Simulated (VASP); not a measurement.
# Y2GeS4 (R-3m) in VASP: single point with PBE

Aim: the single point of Y2GeS4 with PBE.

Program: VASP 6.6.1. These are calculated values, not measurements. Logs are shortened: lines on timing, memory, paths and dates and some standing lists are left out, and cuts for length are marked.

### 1 The cell of the first run

Symmetry: R-3m, No. 166, trigonal system. The conventional cell has a = 4.714 Å, b = 4.714 Å, c = 23.517 Å, α = 90.00°, β = 90.00°, γ = 120.00°. Y (site symmetry 3m) has 8 S at 2.80 to 3.04 Å and 3 Ge at 3.49 Å within 3.7 Å. Ge (site symmetry -3m) has 8 S at 2.85 to 2.86 Å and 6 Y at 3.49 Å within 3.8 Å. S (site symmetry 3m) has 4 Y at 2.80 Å and 1 Ge at 2.86 Å and 6 S at 3.39 to 3.45 Å within 3.7 Å. S (site symmetry 3m) has 3 Ge at 2.85 Å and 4 Y at 3.03 to 3.04 Å and 6 S at 3.20 to 3.39 Å within 3.8 Å.

The cell was generated, and may not be a known phase.

### 2 Single point, PBE

The input, INCAR:

```
PREC = Accurate
ENCUT = 500
EDIFF = 1E-6
ISMEAR = 0
SIGMA = 0.15
LREAL = F
LASPH = T
NELM = 120
ALGO = Normal
ISIF = 2
LWAVE = F
LCHARG = T
GGA = PE
LELF = T
LVHAR = T
NBANDS = 39
GGA_COMPAT = F
```

The input, KPOINTS:

```
Automatic mesh
0
Gamma
  3 3 3
```

The input, POSCAR:

```
Y2GeS4
1.0
    2.3569401395      1.3607800224      7.8390103915
   -2.3569401395      1.3607800224      7.8390103915
    0.0000000000     -2.7215600496      7.8390103907
Y Ge S
2 1 4
Direct
    0.7595835795      0.7595835795      0.7595835795
    0.2404164205      0.2404164205      0.2404164205
    0.0000000000      0.0000000000      0.0000000000
    0.8784922295      0.8784922295      0.8784922295
    0.1215077705      0.1215077705      0.1215077705
    0.6309457651      0.6309457651      0.6309457651
    0.3690542349      0.3690542349      0.3690542349
```

Potentials or basis: VASP PAW PBE potentials, release 64 (Y_sv, Ge_d, S).

Command:

```bash
$ cat potpaw_PBE.64/Y_sv/POTCAR potpaw_PBE.64/Ge_d/POTCAR potpaw_PBE.64/S/POTCAR > POTCAR
$ mpirun -np 1 vasp_std > vasp.out
```

OUTCAR:

```text
PREC = Accurate
   ENCUT = 500
   EDIFF = 1E-6
   ISMEAR = 0
   LREAL = F
   LASPH = T
   NELM = 120
   ISIF = 2
   GGA = PE

 ion  position               nearest neighbor table
   1  0.760  0.760  0.760-   4 2.80   5 2.80   5 2.80   5 2.80   6 3.03   7 3.04   7 3.04   7 3.04
                             3 3.49   3 3.49   3 3.49
   2  0.240  0.240  0.240-   5 2.80   4 2.80   4 2.80   4 2.80   7 3.03   6 3.04   6 3.04   6 3.04
                             3 3.49   3 3.49   3 3.49
   3  0.000  0.000  0.000-   6 2.85   7 2.85   6 2.85   6 2.85   7 2.85   7 2.85   2 3.49   1 3.49
                             2 3.49   1 3.49   2 3.49   1 3.49
   4  0.878  0.878  0.878-   1 2.80   2 2.80   2 2.80   2 2.80
   5  0.122  0.122  0.122-   2 2.80   1 2.80   1 2.80   1 2.80
   6  0.631  0.631  0.631-   3 2.85   3 2.85   3 2.85   1 3.03   2 3.04   2 3.04   2 3.04
   7  0.369  0.369  0.369-   3 2.85   3 2.85   3 2.85   2 3.03   1 3.04   1 3.04   1 3.04

  LATTYP: Found a trigonal (rhomboedric) cell.
 ALAT       =     8.2980101837
 COS(alpha) =     0.8386462088

  Lattice vectors:

 A1 = (   2.3569401395,   1.3607800224,   7.8390103915)
 A2 = (  -2.3569401395,   1.3607800224,   7.8390103915)
 A3 = (   0.0000000000,  -2.7215600496,   7.8390103907)

Analysis of symmetry for initial positions (statically):
=====================================================================
 Subroutine PRICEL returns:
 Original cell was already a primitive cell.

 Routine SETGRP: Setting up the symmetry group for a
 trigonal (rhombohedral) supercell.

 Subroutine GETGRP returns: Found 12 space group operations
 (whereof 12 operations were pure point group operations)
 out of a pool of 12 trial point group operations.

The static configuration has the point symmetry D_3d.

Analysis of symmetry for dynamics (positions and initial velocities):
=====================================================================
 Subroutine PRICEL returns:
 Original cell was already a primitive cell.

 Routine SETGRP: Setting up the symmetry group for a
 trigonal (rhombohedral) supercell.

 Subroutine GETGRP returns: Found 12 space group operations
 (whereof 12 operations were pure point group operations)
 out of a pool of 12 trial point group operations.

The dynamic configuration has the point symmetry D_3d.

 Subroutine INISYM returns: Found 12 space group operations
 (whereof 12 operations are pure point group operations),
 and found     1 'primitive' translations

----------------------------------------------------------------------------------------

                                     Primitive cell

  volume of cell :     150.8513

  direct lattice vectors                    reciprocal lattice vectors
     2.356940139  1.360780022  7.839010391     0.212139456  0.122478772  0.042522374
    -2.356940139  1.360780022  7.839010391    -0.212139456  0.122478772  0.042522374
     0.000000000 -2.721560050  7.839010391     0.000000000 -0.244957545  0.042522374

  length of vectors
     8.298010184  8.298010184  8.298010184     0.248620898  0.248620898  0.248620898

  position of ions in fractional coordinates (direct lattice)
     0.759583580  0.759583580  0.759583580
     0.240416420  0.240416420  0.240416420
     0.000000000  0.000000000  0.000000000
     0.878492229  0.878492229  0.878492229
     0.121507771  0.121507771  0.121507771
     0.630945765  0.630945765  0.630945765
     0.369054235  0.369054235  0.369054235

  ion indices of the primitive-cell ions
   primitive index   ion index
                 1           1
                 2           2
                 3           3
                 4           4
                 5           5
                 6           6
                 7           7

----------------------------------------------------------------------------------------

 KPOINTS: Automatic mesh

Automatic generation of k-mesh.
 Grid dimensions read from file:
 generate k-points for:    3    3    3

 Generating k-lattice:

  Cartesian coordinates                     Fractional coordinates (reciprocal lattice)
     0.070713152  0.040826257  0.014174125     0.333333333  0.000000000  0.000000000
    -0.070713152  0.040826257  0.014174125     0.000000000  0.333333333  0.000000000
     0.000000000 -0.081652515  0.014174125    -0.000000000 -0.000000000  0.333333333

  Length of vectors
     0.082873633  0.082873633  0.082873633

  Shift w.r.t. Gamma in fractional coordinates (k-lattice)
     0.000000000  0.000000000  0.000000000

 Subroutine IBZKPT returns following result:
 ===========================================

 Found      6 irreducible k-points:

 Following reciprocal coordinates:
            Coordinates               Weight
  0.000000  0.000000  0.000000      1.000000
  0.333333 -0.000000  0.000000      6.000000
  0.333333  0.333333  0.000000      6.000000
 -0.333333  0.333333  0.000000      6.000000
  0.333333  0.333333  0.333333      2.000000
 -0.333333  0.333333  0.333333      6.000000
   k-points           NKPTS =      6   k-points in BZ     NKDIM =      6   number of bands    NBANDS=     39
   number of dos      NEDOS =    301   number of ions     NIONS =      7
   total plane-waves  NPLWV = 262144
   dimension x,y,z NGX =    64 NGY =   64 NGZ =   64
   dimension x,y,z NGXF=   128 NGYF=  128 NGZF=  128
   ions per type =               2   1   4
   NGX,Y,Z   is equivalent  to a cutoff of  12.82, 12.82, 12.82 a.u.
   NGXF,Y,Z  is equivalent  to a cutoff of  25.64, 25.64, 25.64 a.u.
 SYSTEM =  unknown system
   PREC   = accura    normal or accurate (medium, high low for compatibility)
   ISTART =      0    job   : 0-new  1-cont  2-samecut
   ICHARG =      2    charge: 1-file 2-atom 10-const
   ISPIN  =      1    spin polarized calculation?
   LNONCOLLINEAR =      F non collinear calculations
   LSORBIT =      F    spin-orbit coupling
   LASPH  =      T    aspherical Exc in radial PAW
   ENCUT  =  500.0 eV  36.75 Ry    6.06 a.u.  15.13 15.13 15.13*2*pi/ulx,y,z
   NELM   =    120;   NELMIN=  2; NELMDL= -5     # of ELM steps
   EDIFF  = 0.1E-05   stopping-criterion for ELM
   LREAL  =      F    real-space projection
   EDIFFG = 0.1E-04   stopping-criterion for IOM
   NSW    =      0    number of steps for IOM
   IBRION =     -1    ionic relax: 0-MD 1-quasi-New 2-CG
   NFREE  =      0    steps in history (QN), initial steepest desc. (CG)
   ISIF   =      2    stress and relaxation
   ISYM   =      2    0-nonsym 1-usesym 2-fastsym
   POTIM  = 0.5000    time-step for ionic-motion
   TEBEG  =    0.0;   TEEND  =   0.0 temperature during run
   PSTRESS=    0.0 pullay stress
   NELECT =      60.0000    total number of electrons
   NUPDOWN=      -1.0000    fix difference up-down
   EMIN   =  10.00;   EMAX   =-10.00  energy-range for DOS
   EFERMI =   0.00;   METHOD = LEGACY
   ISMEAR =     0;   SIGMA  =   0.15  broadening in eV -4-tet -1-fermi 0-gaus
   EFERMI_NEDOS =   21; number of points for ismear=-14 and -15
   IALGO  =     38    algorithm
   IMIX   =      4    mixing-type and parameters
     AMIX     =   0.40;   BMIX     =  1.00
     AMIX_MAG =   1.60;   BMIX_MAG =  1.00
  volume/ion in A,a.u.               =      21.55       145.43
  Fermi-wavevector in a.u.,A,eV,Ry     =   1.203951  2.275138 19.721628  1.449499
  Thomas-Fermi vector in A             =   2.339690
   LORBIT       =      0    0 simple, 1 ext, 2 COOP (PROOUT), +10 PAW based schemes
   GGA     = PE    functional components
   LHFCALC =     F    Hartree Fock is set to
   AEXX    =    0.0000 exact exchange contribution
   IVDW    =     0    specifies the selected vdW correction
   LEPSILON=     F    determine dielectric tensor
   LRPA    =     F    only Hartree local field effects (RPA)
 non-spin polarized calculation
 Gauss-broadening in eV      SIGMA  =   0.15
  energy-cutoff  :      500.00
  volume of cell :      150.85
 maximum number of plane-waves:      3851
 NGX is ok and might be reduce to    64

 number of electron      60.0000005 magnetization

 Free energy of the ion-electron system (eV)
  ---------------------------------------------------
  ext. energy  EPLUGINS =         0.00000000
  ---------------------------------------------------
  free energy    TOTEN  =       -43.12503139 eV

  energy without entropy =      -43.12503139  energy(sigma->0) =      -43.12503139

 E-fermi :   4.9933     XC(G=0): -10.0040

 val. band max:        4.3191640910   @ k =   0.3333  -0.0000   0.0000
 cond. band min:       5.8917702974   @ k =   0.0000   0.0000   0.0000
 fundamental gap:      1.5726062064
 Fermi energy:         4.9933499982

 k-point     1 :       0.0000    0.0000    0.0000
  band No.  band energies     occupation
      1     -38.0268      2.00000
      2     -38.0240      2.00000
      3     -20.0595      2.00000
      4     -20.0584      2.00000
      5     -20.0584      2.00000
      6     -20.0400      2.00000
[... 31 lines left out ...]
     38       8.6369      0.00000
     39       9.0498      0.00000

 k-point     2 :       0.3333   -0.0000    0.0000
  band No.  band energies     occupation
      1     -38.0252      2.00000
      2     -38.0237      2.00000
      3     -20.0590      2.00000
      4     -20.0587      2.00000
      5     -20.0586      2.00000
      6     -20.0405      2.00000
[... 31 lines left out ...]
     38       8.6548      0.00000
     39       8.9744      0.00000

 k-point     3 :       0.3333    0.3333    0.0000
  band No.  band energies     occupation
      1     -38.0252      2.00000
      2     -38.0237      2.00000
      3     -20.0590      2.00000
      4     -20.0587      2.00000
      5     -20.0586      2.00000
      6     -20.0405      2.00000
[... 31 lines left out ...]
     38       8.8171      0.00000
     39       8.9552      0.00000

 k-point     4 :      -0.3333    0.3333    0.0000
  band No.  band energies     occupation
      1     -38.0239      2.00000
      2     -38.0239      2.00000
      3     -20.0589      2.00000
      4     -20.0589      2.00000
      5     -20.0585      2.00000
      6     -20.0397      2.00000
[... 31 lines left out ...]
     38       8.8636      0.00000
     39       9.0047      0.00000

 k-point     5 :       0.3333    0.3333    0.3333
  band No.  band energies     occupation
      1     -38.0266      2.00000
      2     -38.0242      2.00000
      3     -20.0595      2.00000
      4     -20.0584      2.00000
      5     -20.0584      2.00000
      6     -20.0400      2.00000
[... 31 lines left out ...]
     38       8.5546      0.00000
     39       9.9745      0.00000

 k-point     6 :      -0.3333    0.3333    0.3333
  band No.  band energies     occupation
      1     -38.0251      2.00000
      2     -38.0238      2.00000
      3     -20.0590      2.00000
      4     -20.0587      2.00000
      5     -20.0586      2.00000
      6     -20.0405      2.00000
[... 31 lines left out ...]
     38       8.8419      0.00000
     39       9.2765      0.00000

------------------------ aborting loop because EDIFF is reached ----------------------------------------

  FORCE on cell =-STRESS in cart. coord.  units (eV):
  Direction    XX          YY          ZZ          XY          YZ          ZX
  --------------------------------------------------------------------------------------
  -------------------------------------------------------------------------------------
  Total       -0.3057103     -0.3057103      0.2758729      0.0000000     -0.0000000      0.0000000
  in kB       -3.2469205     -3.2469205      2.9300203      0.0000000     -0.0000000      0.0000000
  external PRESSURE =      -1.1879402 kB  Pullay stress =       0.0000000 kB

 VOLUME and BASIS-vectors are now :
 -----------------------------------------------------------------------------
  energy-cutoff  :      500.00
  volume of cell :      150.85
      direct lattice vectors                 reciprocal lattice vectors
     2.356940139  1.360780022  7.839010391     0.212139456  0.122478772  0.042522374
    -2.356940139  1.360780022  7.839010391    -0.212139456  0.122478772  0.042522374
     0.000000000 -2.721560050  7.839010391     0.000000000 -0.244957545  0.042522374

 POSITION                                       TOTAL-FORCE (eV/Angst)
 -----------------------------------------------------------------------------------
      0.00000     -0.00000     17.86315         0.000000     -0.000000      0.041636
      0.00000     -0.00000      5.65388         0.000000      0.000000     -0.041636
      0.00000      0.00000      0.00000         0.000000     -0.000000      0.000000
      0.00000     -0.00000     20.65953         0.000000      0.000000     -0.057968
      0.00000     -0.00000      2.85750         0.000000     -0.000000      0.057968
      0.00000     -0.00000     14.83797         0.000000      0.000000     -0.036964
      0.00000     -0.00000      8.67906         0.000000     -0.000000      0.036964
 -----------------------------------------------------------------------------------
    total drift:                               -0.000000     -0.000000      0.000000

  FREE ENERGIE OF THE ION-ELECTRON SYSTEM (eV)
  ---------------------------------------------------
  free  energy   TOTEN  =       -43.1250313904 eV

  energy  without entropy=      -43.1250313903  energy(sigma->0) =      -43.12503139
```

Run time: 3.7 min. Hardware: 1 thread of Intel Xeon 8481C, shared host; peak memory 0.58 GiB.

What came out:

- Free energy: -43.1250 eV
- Pressure: -0.1 GPa
- Largest force: 0.058 eV/Å
- Band gap on the k mesh: 1.57 eV (least direct gap 1.87 eV)

Forces in eV/Å, atoms in the order of the input:
```
Y    0.000  0.000  0.042
Y    0.000  0.000 -0.042
Ge   0.000  0.000  0.000
S    0.000  0.000 -0.058
S    0.000  0.000  0.058
S    0.000  0.000 -0.037
S    0.000  0.000  0.037
```

Stress tensor (GPa, compression positive):
```
-0.32  0.00  0.00
 0.00 -0.32  0.00
 0.00  0.00  0.29
```

Levels at points of the mesh, in eV from the valence-band top:
```tsv
k point	band 28	band 29	band 30	band 31	band 32	band 33
(0.00, 0.00, 0.00)	-1.00	-0.71	-0.59	1.57	1.57	2.18
```

Caveat: the k points lie up to 0.52 Å⁻¹ apart. A k mesh can miss the band edges.
